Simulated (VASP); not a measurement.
# SiGe2N4 (P2_1/m) in VASP: single point with PBE

Aim: the single point of SiGe2N4 with PBE.

Everything below comes from runs of VASP 6.6.1. Logs are shortened: lines on timing, memory, paths and dates and some standing lists are left out, and cuts for length are marked.

## 1. The cell of the first run

Symmetry: P2_1/m, No. 11, monoclinic system. Conventional cell: a = 7.944 Å, b = 3.047 Å, c = 7.975 Å, α = 90.00°, β = 119.58°, γ = 90.00°. Si (site symmetry m) has 4 N at 1.74 to 1.78 Å within 2.3 Å. Ge (site symmetry m) has 4 N at 1.84 to 1.87 Å within 2.4 Å. Within 2.4 Å of Ge (site symmetry m) lie 4 N at 1.84 to 1.86 Å. Within 2.3 Å of N (site symmetry m) lie 1 Si at 1.74 Å and 2 Ge at 1.85 Å. Within 2.3 Å of N (site symmetry m) lie 1 Si at 1.74 Å and 2 Ge at 1.84 Å. Within 2.4 Å of N (site symmetry m) lie 2 Si at 1.78 Å and 1 Ge at 1.87 Å. N (site symmetry m) has 3 Ge at 1.84 to 1.86 Å within 2.4 Å.

## 2. Single point, PBE

INCAR

```
  ALGO = Normal
  EDIFF = 1E-6
  ENCUT = 520
  GGA = PE
  ISIF = 2
  ISMEAR = -1
  LASPH = True
  LCHARG = False
  LREAL = False
  LWAVE = False
  NBANDS = 65
  NELM = 60
  PREC = Accurate
  SIGMA = 0.02
```

KPOINTS

```
k-points
0
Gamma
  4 8 4
```

POSCAR

```
SiGe2N4
1.0
    8.0103857688      0.0000000000      0.0180541557
    0.0000000000      3.0474791036      0.0000000000
   -3.9895575269      0.0000000000      6.8695560201
Si Ge N
2 4 8
Direct
    0.4094653658      0.2500000000      0.1744879907
    0.5905346342      0.7500000000      0.8255120093
    0.1771980869      0.7500000000      0.7721824215
    0.2376092123      0.7500000000      0.4043094915
    0.7623907877      0.2500000000      0.5956905085
    0.8228019131      0.2500000000      0.2278175785
    0.6579847378      0.2500000000      0.3285396921
    0.3420152622      0.7500000000      0.6714603079
    0.3056921705      0.2500000000      0.3221661967
    0.3408533021      0.7500000000      0.0420734212
    0.9717339810      0.7500000000      0.2999290326
    0.0282660190      0.2500000000      0.7000709674
    0.6943078295      0.7500000000      0.6778338033
    0.6591466979      0.2500000000      0.9579265788
```

Potentials or basis: VASP PAW PBE potentials, release 64 (Si, Ge_d, N).

On the command line:

```console
$ cat potpaw_PBE.64/Si/POTCAR potpaw_PBE.64/Ge_d/POTCAR potpaw_PBE.64/N/POTCAR > POTCAR
$ mpirun -np 1 vasp_std > vasp.out
```

OUTCAR:

```text
EDIFF = 1E-6
   ENCUT = 520
   GGA = PE
   ISIF = 2
   ISMEAR = -1
   LASPH = True
   LREAL = False
   NELM = 60
   PREC = Accurate

 ion  position               nearest neighbor table
   1  0.409  0.250  0.174-   7 1.74   9 1.74  10 1.78  10 1.78
   2  0.591  0.750  0.826-   8 1.74  13 1.74  14 1.78  14 1.78
   3  0.177  0.750  0.772-  12 1.84  12 1.84   8 1.85  10 1.87
   4  0.238  0.750  0.404-   9 1.84   9 1.84   8 1.85  11 1.86
   5  0.762  0.250  0.596-  13 1.84  13 1.84   7 1.85  12 1.86
   6  0.823  0.250  0.228-  11 1.84  11 1.84   7 1.85  14 1.87
   7  0.658  0.250  0.329-   1 1.74   5 1.85   6 1.85
   8  0.342  0.750  0.671-   2 1.74   4 1.85   3 1.85
   9  0.306  0.250  0.322-   1 1.74   4 1.84   4 1.84
  10  0.341  0.750  0.042-   1 1.78   1 1.78   3 1.87
  11  0.972  0.750  0.300-   6 1.84   6 1.84   4 1.86
  12  0.028  0.250  0.700-   3 1.84   3 1.84   5 1.86
  13  0.694  0.750  0.678-   2 1.74   5 1.84   5 1.84
  14  0.659  0.250  0.958-   2 1.78   2 1.78   6 1.87

  LATTYP: Found a simple monoclinic cell.
 ALAT       =     7.9440146761
 B/A-ratio  =     0.3836195208
 C/A-ratio  =     1.0039447256
 COS(beta)  =    -0.4936129986

  Lattice vectors:

 A1 = (  -3.9895575269,   0.0000000000,   6.8695560201)
 A2 = (   0.0000000000,   3.0474791036,   0.0000000000)
 A3 = (  -4.0208282419,   0.0000000000,  -6.8876101758)

Analysis of symmetry for initial positions (statically):
=====================================================================
 Subroutine PRICEL returns:
 Original cell was already a primitive cell.

 Routine SETGRP: Setting up the symmetry group for a
 simple monoclinic supercell.

 Subroutine GETGRP returns: Found  4 space group operations
 (whereof  2 operations were pure point group operations)
 out of a pool of  4 trial point group operations.

The static configuration has the point symmetry S_2 .
 The point group associated with its full space group is C_2h.

Analysis of symmetry for dynamics (positions and initial velocities):
=====================================================================
 Subroutine PRICEL returns:
 Original cell was already a primitive cell.

 Routine SETGRP: Setting up the symmetry group for a
 simple monoclinic supercell.

 Subroutine GETGRP returns: Found  4 space group operations
 (whereof  2 operations were pure point group operations)
[... 139 lines left out ...]
   NUPDOWN=      -1.0000    fix difference up-down
   EMIN   =  10.00;   EMAX   =-10.00  energy-range for DOS
   EFERMI =   0.00;   METHOD = LEGACY
   ISMEAR =    -1;   SIGMA  =   0.02  broadening in eV -4-tet -1-fermi 0-gaus
   EFERMI_NEDOS =   21; number of points for ismear=-14 and -15
   IALGO  =     38    algorithm
   IMIX   =      4    mixing-type and parameters
     AMIX     =   0.40;   BMIX     =  1.00
     AMIX_MAG =   1.60;   BMIX_MAG =  1.00
  volume/ion in A,a.u.               =      11.99        80.94
  Fermi-wavevector in a.u.,A,eV,Ry     =   1.395476  2.637067 26.495341  1.947353
  Thomas-Fermi vector in A             =   2.518924
   LORBIT       =      0    0 simple, 1 ext, 2 COOP (PROOUT), +10 PAW based schemes
   GGA     = PE    functional components
   LHFCALC =     F    Hartree Fock is set to
   AEXX    =    0.0000 exact exchange contribution
   IVDW    =     0    specifies the selected vdW correction
   LEPSILON=     F    determine dielectric tensor
   LRPA    =     F    only Hartree local field effects (RPA)
 non-spin polarized calculation
  energy-cutoff  :      520.00
  volume of cell :      167.92
 maximum number of plane-waves:      4560
   NGX = 29   NGY = 11   NGZ = 29

 number of electron     103.9999962 magnetization

 Free energy of the ion-electron system (eV)
  ---------------------------------------------------
  ext. energy  EPLUGINS =         0.00000000
  ---------------------------------------------------
  free energy    TOTEN  =      -100.90652550 eV

  energy without entropy =     -100.90652550  energy(sigma->0) =     -100.90652550

 E-fermi :   5.7818     XC(G=0): -10.7269

 val. band max:        5.3275027864   @ k =   0.0000   0.1250   0.0000
 cond. band min:       7.9764199219   @ k =   0.0000   0.0000   0.0000
 fundamental gap:      2.6489171355
 Fermi energy:         5.7817755087

 k-point     1 :       0.0000    0.0000    0.0000
  band No.  band energies     occupation
      1     -19.1965      2.00000
      2     -19.1883      2.00000
      3     -19.1603      2.00000
      4     -19.1387      2.00000
      5     -19.0997      2.00000
      6     -19.0914      2.00000
[... 1597 lines left out ...]
     63      12.5859      0.00000
     64      12.9709      0.00000

 [... further k-points ...]

 [bands above 64 left out]

------------------------ aborting loop because EDIFF is reached ----------------------------------------

  FORCE on cell =-STRESS in cart. coord.  units (eV):
  Direction    XX          YY          ZZ          XY          YZ          ZX
  --------------------------------------------------------------------------------------
  -------------------------------------------------------------------------------------
  Total       -0.4713877     -0.5650335     -0.4301581      0.0000000      0.0000000      0.0094356
  in kB       -4.4977764     -5.3913047     -4.1043815      0.0000000      0.0000000      0.0900301
  external PRESSURE =      -4.6644875 kB  Pullay stress =       0.0000000 kB

 VOLUME and BASIS-vectors are now :
 -----------------------------------------------------------------------------
  energy-cutoff  :      520.00
  volume of cell :      167.92
      direct lattice vectors                 reciprocal lattice vectors
     8.010385769  0.000000000  0.018054156     0.124674741  0.000000000  0.072405997
     0.000000000  3.047479104  0.000000000     0.000000000  0.328140068  0.000000000
    -3.989557527  0.000000000  6.869556020    -0.000327663  0.000000000  0.145379522

 POSITION                                       TOTAL-FORCE (eV/Angst)
 -----------------------------------------------------------------------------------
      2.58385      0.76187      1.20605        -0.003519      0.000000      0.007328
      1.43698      2.28561      5.68156         0.003519     -0.000000     -0.007328
     -1.66124      2.28561      5.30775        -0.001809     -0.000000     -0.006731
      0.29033      2.28561      2.78172         0.000201      0.000000     -0.001626
      3.73050      0.76187      4.10589        -0.000201      0.000000      0.001626
      5.68207      0.76187      1.57986         0.001809      0.000000      0.006731
      3.95998      0.76187      2.26880         0.018394      0.000000      0.011730
      0.06084      2.28561      4.61881        -0.018394      0.000000     -0.011730
      1.16341      0.76187      2.21866        -0.021356      0.000000      0.010824
      2.56251      2.28561      0.29518        -0.003791      0.000000     -0.016233
      6.58738      2.28561      2.07792        -0.004110      0.000000     -0.008317
     -2.56655      0.76187      4.80969         0.004110      0.000000      0.008317
      2.85742      2.28561      4.66895         0.021356      0.000000     -0.010824
      1.45832      0.76187      6.59243         0.003791      0.000000      0.016233
 -----------------------------------------------------------------------------------
    total drift:                                0.000000      0.000000      0.000000

  FREE ENERGIE OF THE ION-ELECTRON SYSTEM (eV)
  ---------------------------------------------------
  free  energy   TOTEN  =      -100.9065254985 eV

  energy  without entropy=     -100.9065254985  energy(sigma->0) =     -100.90652550
```

OSZICAR:

```text
N       E                     dE             d eps       ncg     rms          rms(c)
DAV:   1     0.149018684027E+04    0.14902E+04   -0.45402E+04  9174   0.371E+03
DAV:   2     0.246829363753E+03   -0.12434E+04   -0.11653E+04  6564   0.111E+03
DAV:   3    -0.841961808454E+02   -0.33103E+03   -0.31874E+03  7255   0.279E+02
DAV:   4    -0.115894057435E+03   -0.31698E+02   -0.31347E+02  8024   0.102E+02
DAV:   5    -0.117053691429E+03   -0.11596E+01   -0.11529E+01  8112   0.192E+01    0.251E+01
DAV:   6    -0.100739392022E+03    0.16314E+02   -0.55170E+01 10168   0.541E+01    0.957E+00
DAV:   7    -0.100956393851E+03   -0.21700E+00   -0.54279E+00  7734   0.939E+00    0.571E+00
DAV:   8    -0.100911783270E+03    0.44611E-01   -0.43959E-01  9464   0.641E+00    0.143E+00
DAV:   9    -0.100903492410E+03    0.82909E-02   -0.93661E-02 10264   0.238E+00    0.317E-01
DAV:  10    -0.100905437575E+03   -0.19452E-02   -0.11127E-02  8192   0.724E-01    0.191E-01
DAV:  11    -0.100906330713E+03   -0.89314E-03   -0.14306E-03  7968   0.446E-01    0.681E-02
DAV:  12    -0.100906481649E+03   -0.15094E-03   -0.24112E-04  9048   0.200E-01    0.214E-02
DAV:  13    -0.100906515202E+03   -0.33553E-04   -0.72448E-05  8928   0.104E-01    0.897E-03
DAV:  14    -0.100906522301E+03   -0.70984E-05   -0.17002E-05  7816   0.454E-02    0.487E-03
DAV:  15    -0.100906525222E+03   -0.29210E-05   -0.50448E-06  6952   0.219E-02    0.289E-03
DAV:  16    -0.100906525499E+03   -0.27681E-06   -0.72002E-07  5072   0.151E-02
   1 F= -.10090653E+03 E0= -.10090653E+03  d E =-.267038E-11
```

stdout:

```text
POSCAR found type information on POSCAR SiGeN
 POSCAR found :  3 types and      14 ions
 scaLAPACK will be used
 LDA part: xc-table for (Slater+PW92), standard interpolation
 POSCAR, INCAR and KPOINTS ok, starting setup
 FFT: planning ... GRIDC
 FFT: planning ... GRID_SOFT
 FFT: planning ... GRID
 WAVECAR not read
 entering main loop
```

Run time: 7 min. Hardware: 1 thread of Intel Xeon Platinum 8375C at 2.90GHz (Ice Lake), shared host; peak memory 0.53 GiB.

Results:

| Item | Value |
| --- | --- |
| Free energy | -100.9065 eV |
| Pressure | -0.5 GPa |
| Largest force | 0.024 eV/Å |
| Band gap on the k mesh | 2.65 eV, indirect (least direct gap 2.70 eV) |

Forces in eV/Å, atoms in the order of the input:
```
Si  -0.004  0.000  0.007
Si   0.004  0.000 -0.007
Ge  -0.002  0.000 -0.007
Ge   0.000  0.000 -0.002
Ge   0.000  0.000  0.002
Ge   0.002  0.000  0.007
N    0.018  0.000  0.012
N   -0.018  0.000 -0.012
N   -0.021  0.000  0.011
N   -0.004  0.000 -0.016
N   -0.004  0.000 -0.008
N    0.004  0.000  0.008
N    0.021  0.000 -0.011
N    0.004  0.000  0.016
```

Stress tensor (GPa, compression positive):
```
-0.45  0.00  0.01
 0.00 -0.54  0.00
 0.01  0.00 -0.41
```

A k mesh can miss the band edges. A hybrid or GW would open this gap; PBE tends to underestimate it.
